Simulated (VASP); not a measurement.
# TaN (I4/mmm) in VASP: a series of runs

The runs below take TaN through single point, with PBE.

Everything below comes from runs of VASP 6.6.1. Logs are shortened: lines on timing, memory, paths and dates and some standing lists are left out, and cuts for length are marked.

## 1. The cell of the first run

The structure is tetragonal, space group I4/mmm (No. 139). Conventional cell: a = 3.082 Å, b = 3.082 Å, c = 4.271 Å, α = 90.00°, β = 90.00°, γ = 90.00°. Within 2.8 Å of Ta (site symmetry 4/mmm) lie 6 N at 2.14 to 2.18 Å. Within 2.8 Å of N (site symmetry 4/mmm) lie 6 Ta at 2.14 to 2.18 Å.

## 2. Single point, PBE (zz strain of -2 %)

INCAR

```
SYSTEM = TaN
PREC = Accurate
ENCUT = 600
EDIFF = 1E-6
ISMEAR = -1
SIGMA = 0.02
LREAL = .False.
LASPH = .True.
NELM = 120
ALGO = Normal
ISIF = 2
LWAVE = .False.
LCHARG = .False.
GGA = PE
NBANDS = 15
GGA_COMPAT = .False.
```

KPOINTS

```
Automatic mesh
0
Gamma
  9 9 9
  0 0 0
```

POSCAR

```
TaN
1.0
    0.0000000000      2.1790000000      2.1354200000
    2.1790000000      0.0000000000      2.1354200000
    2.1790000000      2.1790000000      0.0000000000
Ta N
1 1
Direct
    0.5000000000      0.5000000000      0.5000000000
    0.0000000000      0.0000000000      0.0000000000
```

Potentials or basis: VASP PAW PBE potentials, release 64 (Ta_pv, N).

The run is started by

```
$ cat potpaw_PBE.64/Ta_pv/POTCAR potpaw_PBE.64/N/POTCAR > POTCAR
$ mpirun -np 1 vasp_std > vasp.out
```

OUTCAR:

```text
SYSTEM = TaN
   PREC = Accurate
   ENCUT = 600
   EDIFF = 1E-6
   ISMEAR = -1
   LREAL = .False.
   LASPH = .True.
   NELM = 120
   ISIF = 2
   GGA = PE

 ion  position               nearest neighbor table
   1  0.500  0.500  0.500-   2 2.14   2 2.14   2 2.18   2 2.18   2 2.18   2 2.18
   2  0.000  0.000  0.000-   1 2.14   1 2.14   1 2.18   1 2.18   1 2.18   1 2.18

  LATTYP: Found a body centered tetragonal cell.
 ALAT       =     3.0815713524
 C/A-ratio  =     1.3859292911

  Lattice vectors:

 A1 = (   0.0000000000,  -2.1790000000,  -2.1354200000)
 A2 = (   0.0000000000,   2.1790000000,  -2.1354200000)
 A3 = (   2.1790000000,   0.0000000000,   2.1354200000)

Analysis of symmetry for initial positions (statically):
=====================================================================
 Subroutine PRICEL returns:
 Original cell was already a primitive cell.

 Routine SETGRP: Setting up the symmetry group for a
 body centered tetragonal supercell.

 Subroutine GETGRP returns: Found 16 space group operations
 (whereof 16 operations were pure point group operations)
 out of a pool of 16 trial point group operations.

The static configuration has the point symmetry D_4h.

Analysis of symmetry for dynamics (positions and initial velocities):
=====================================================================
 Subroutine PRICEL returns:
 Original cell was already a primitive cell.

 Routine SETGRP: Setting up the symmetry group for a
 body centered tetragonal supercell.

 Subroutine GETGRP returns: Found 16 space group operations
 (whereof 16 operations were pure point group operations)
 out of a pool of 16 trial point group operations.

The dynamic configuration has the point symmetry D_4h.

 Subroutine INISYM returns: Found 16 space group operations
 (whereof 16 operations are pure point group operations),
 and found     1 'primitive' translations

----------------------------------------------------------------------------------------

                                     Primitive cell

  volume of cell :      20.2781

  direct lattice vectors                    reciprocal lattice vectors
     0.000000000  2.179000000  2.135420000    -0.229463056  0.229463056  0.234145976
     2.179000000  0.000000000  2.135420000     0.229463056 -0.229463056  0.234145976
     2.179000000  2.179000000  0.000000000     0.229463056  0.229463056 -0.234145976

  length of vectors
     3.050911270  3.050911270  3.081571352     0.400163625  0.400163625  0.400163625

  position of ions in fractional coordinates (direct lattice)
     0.500000000  0.500000000  0.500000000
     0.000000000  0.000000000  0.000000000

  ion indices of the primitive-cell ions
   primitive index   ion index
                 1           1
                 2           2

----------------------------------------------------------------------------------------

 KPOINTS: Automatic mesh

Automatic generation of k-mesh.
 Grid dimensions read from file:
 generate k-points for:    9    9    9

 Generating k-lattice:

  Cartesian coordinates                     Fractional coordinates (reciprocal lattice)
    -0.025495895  0.025495895  0.026016220     0.111111111  0.000000000  0.000000000
     0.025495895 -0.025495895  0.026016220     0.000000000  0.111111111  0.000000000
     0.025495895  0.025495895 -0.026016220     0.000000000  0.000000000  0.111111111

  Length of vectors
     0.044462625  0.044462625  0.044462625

  Shift w.r.t. Gamma in fractional coordinates (k-lattice)
     0.000000000  0.000000000  0.000000000

 Subroutine IBZKPT returns following result:
 ===========================================

 Found     75 irreducible k-points:

 Following reciprocal coordinates:
            Coordinates               Weight
  0.000000  0.000000  0.000000      1.000000
  0.111111 -0.000000  0.000000      8.000000
  0.222222 -0.000000  0.000000      8.000000
  0.333333 -0.000000  0.000000      8.000000
  0.444444 -0.000000  0.000000      8.000000
  0.111111  0.111111  0.000000      2.000000
[... 16 lines left out ...]
 -0.333333  0.333333  0.000000      4.000000
  0.444444  0.444444  0.000000      2.000000
 [... further k-points ...]
   k-points           NKPTS =     75   k-points in BZ     NKDIM =     75   number of bands    NBANDS=     15
   number of dos      NEDOS =    301   number of ions     NIONS =      2
   total plane-waves  NPLWV =  16128
   dimension x,y,z NGX =    24 NGY =   24 NGZ =   28
   dimension x,y,z NGXF=    48 NGYF=   48 NGZF=   56
   ions per type =               1   1
   NGX,Y,Z   is equivalent  to a cutoff of  13.08, 13.08, 15.11 a.u.
   NGXF,Y,Z  is equivalent  to a cutoff of  26.16, 26.16, 30.21 a.u.
 SYSTEM =  TaN
   PREC   = accura    normal or accurate (medium, high low for compatibility)
   ISTART =      0    job   : 0-new  1-cont  2-samecut
   ICHARG =      2    charge: 1-file 2-atom 10-const
   ISPIN  =      1    spin polarized calculation?
   LNONCOLLINEAR =      F non collinear calculations
   LSORBIT =      F    spin-orbit coupling
   LASPH  =      T    aspherical Exc in radial PAW
   ENCUT  =  600.0 eV  44.10 Ry    6.64 a.u.   6.09  6.09  6.15*2*pi/ulx,y,z
   NELM   =    120;   NELMIN=  2; NELMDL= -5     # of ELM steps
   EDIFF  = 0.1E-05   stopping-criterion for ELM
   LREAL  =      F    real-space projection
   EDIFFG = 0.1E-04   stopping-criterion for IOM
   NSW    =      0    number of steps for IOM
   IBRION =     -1    ionic relax: 0-MD 1-quasi-New 2-CG
   NFREE  =      0    steps in history (QN), initial steepest desc. (CG)
   ISIF   =      2    stress and relaxation
   ISYM   =      2    0-nonsym 1-usesym 2-fastsym
   POTIM  = 0.5000    time-step for ionic-motion
   TEBEG  =    0.0;   TEEND  =   0.0 temperature during run
   PSTRESS=    0.0 pullay stress
   NELECT =      16.0000    total number of electrons
   NUPDOWN=      -1.0000    fix difference up-down
   EMIN   =  10.00;   EMAX   =-10.00  energy-range for DOS
   EFERMI =   0.00;   METHOD = LEGACY
   ISMEAR =    -1;   SIGMA  =   0.02  broadening in eV -4-tet -1-fermi 0-gaus
   EFERMI_NEDOS =   21; number of points for ismear=-14 and -15
   IALGO  =     38    algorithm
   IMIX   =      4    mixing-type and parameters
     AMIX     =   0.40;   BMIX     =  1.00
     AMIX_MAG =   1.60;   BMIX_MAG =  1.00
  volume/ion in A,a.u.               =      10.14        68.42
  Fermi-wavevector in a.u.,A,eV,Ry     =   1.512768  2.858716 31.136471  2.288466
  Thomas-Fermi vector in A             =   2.622648
   LORBIT       =      0    0 simple, 1 ext, 2 COOP (PROOUT), +10 PAW based schemes
   GGA     = PE    functional components
   LHFCALC =     F    Hartree Fock is set to
   AEXX    =    0.0000 exact exchange contribution
   IVDW    =     0    specifies the selected vdW correction
   LEPSILON=     F    determine dielectric tensor
   LRPA    =     F    only Hartree local field effects (RPA)
 non-spin polarized calculation
  energy-cutoff  :      600.00
  volume of cell :       20.28
 maximum number of plane-waves:       686
   NGX = 13   NGY = 13   NGZ = 13

 number of electron      16.0000000 magnetization

 Free energy of the ion-electron system (eV)
  ---------------------------------------------------
  ext. energy  EPLUGINS =         0.00000000
  ---------------------------------------------------
  free energy    TOTEN  =       -21.72323208 eV

  energy without entropy =      -21.72181439  energy(sigma->0) =      -21.72252323

 E-fermi :  10.0024     XC(G=0): -13.7024

 val. band max:        9.9803060217   @ k =   0.2222  -0.0000   0.1111
 cond. band min:      10.0142444213   @ k =   0.0000   0.0000   0.0000
 fundamental gap:      0.0339383996
 Fermi energy:        10.0023502800

 k-point     1 :       0.0000    0.0000    0.0000
  band No.  band energies     occupation
      1     -25.5943      2.00000
      2     -25.5943      2.00000
      3     -25.5693      2.00000
      4      -9.1717      2.00000
      5       6.0849      2.00000
      6       6.0849      2.00000
      7       6.2034      2.00000
      8       7.7760      2.00000
      9       7.7760      2.00000
     10       8.0178      2.00000
     11      10.0142      0.71111
     12      10.2309      0.00002
     13      12.1365      0.00000
     14      19.5218      0.00000
     15      22.5741      0.00000

 k-point     2 :       0.1111   -0.0000    0.0000
  band No.  band energies     occupation
      1     -25.7163      2.00000
      2     -25.6075      2.00000
      3     -25.5866      2.00000
      4      -8.8475      2.00000
      5       4.7775      2.00000
      6       5.1460      2.00000
      7       5.2388      2.00000
      8       8.2577      2.00000
      9       8.3075      2.00000
     10       8.4504      2.00000
     11      11.1750      0.00000
     12      11.4110      0.00000
     13      12.9819      0.00000
     14      20.4767      0.00000
     15      22.5737      0.00000

 k-point     3 :       0.2222   -0.0000    0.0000
  band No.  band energies     occupation
      1     -26.0303      2.00000
      2     -25.6407      2.00000
      3     -25.6113      2.00000
      4      -7.9874      2.00000
      5       2.6722      2.00000
      6       3.7786      2.00000
      7       3.8428      2.00000
      8       9.0703      2.00000
      9       9.3303      2.00000
     10       9.3738      2.00000
     11      13.4505      0.00000
     12      13.6818      0.00000
     13      14.6814      0.00000
     14      22.5053      0.00000
     15      22.5908      0.00000
[... 343 lines left out ...]
 k-point    23 :      -0.3333    0.3333    0.0000
  band No.  band energies     occupation
      1     -26.2547      2.00000
      2     -26.1925      2.00000
      3     -25.8140      2.00000
      4      -6.9252      2.00000
      5       1.3098      2.00000
      6       3.0934      2.00000
      7       3.2406      2.00000
      8       9.0959      2.00000
      9      11.9761      0.00000
     10      12.0665      0.00000
     11      14.8879      0.00000
     12      16.7755      0.00000
     13      20.0717      0.00000
     14      21.7141      0.00000
     15      21.9915      0.00000

 k-point    24 :       0.4444    0.4444    0.0000
  band No.  band energies     occupation
      1     -26.4153      2.00000
      2     -25.9406      2.00000
      3     -25.9406      2.00000
      4      -7.8424      2.00000
      5       3.2246      2.00000
      6       4.3376      2.00000
      7       5.2188      2.00000
      8       5.2188      2.00000
      9      12.2914      0.00000
     10      13.8902      0.00000
     11      13.8902      0.00000
     12      14.9733      0.00000
     13      17.9926      0.00000
     14      19.6682      0.00000
     15      22.5825      0.00000

 [... further k-points ...]
[... 5 lines left out ...]
  --------------------------------------------------------------------------------------
  -------------------------------------------------------------------------------------
  Total        2.3898909      2.3898909      4.3825850      0.0000000      0.0000000      0.0000000
  in kB      188.8256074    188.8256074    346.2686476      0.0000000      0.0000000      0.0000000
  external PRESSURE =     241.3066208 kB  Pullay stress =       0.0000000 kB

 VOLUME and BASIS-vectors are now :
 -----------------------------------------------------------------------------
  energy-cutoff  :      600.00
  volume of cell :       20.28
      direct lattice vectors                 reciprocal lattice vectors
     0.000000000  2.179000000  2.135420000    -0.229463056  0.229463056  0.234145976
     2.179000000  0.000000000  2.135420000     0.229463056 -0.229463056  0.234145976
     2.179000000  2.179000000  0.000000000     0.229463056  0.229463056 -0.234145976

 POSITION                                       TOTAL-FORCE (eV/Angst)
 -----------------------------------------------------------------------------------
      2.17900      2.17900      2.13542         0.000000     -0.000000      0.000000
      0.00000      0.00000      0.00000        -0.000000      0.000000     -0.000000
 -----------------------------------------------------------------------------------
    total drift:                                0.000000     -0.000000     -0.000000

  FREE ENERGIE OF THE ION-ELECTRON SYSTEM (eV)
  ---------------------------------------------------
  free  energy   TOTEN  =       -21.7232320782 eV

  energy  without entropy=      -21.7218143892  energy(sigma->0) =      -21.72252323
```

It took 73 s on 1 thread of Intel Xeon 8259CL, shared host; peak memory 0.13 GiB.

Results:

| Quantity | Value |
| --- | --- |
| Free energy | -21.7232 eV |
| Pressure | 24.1 GPa |
| Band gap on the k mesh | zero (bands 8 and 9 overlap by 3.96 eV) |

Stress tensor (GPa, compression positive):
```
18.88  0.00  0.00
 0.00 18.88  0.00
 0.00  0.00 34.63
```

Levels at points of the mesh, in eV from the Fermi level:
| k point | band 6 | band 7 | band 8 | band 9 | band 10 | band 11 |
| --- | --- | --- | --- | --- | --- | --- |
| (0.00, 0.00, 0.00) | -3.92 | -3.80 | -2.23 | -2.23 | -1.98 | 0.01 |

Caveat: the cell differs from its parent crystal (zz strain of -2 %); the stress differs along the axes, from 19 to 35 GPa; spin-orbit coupling is left out, which moves the levels of the heavy elements.

(Part 1 of 2 ends here.)

The gap in the log of VASP goes by the Fermi energy; the results here count the filled bands.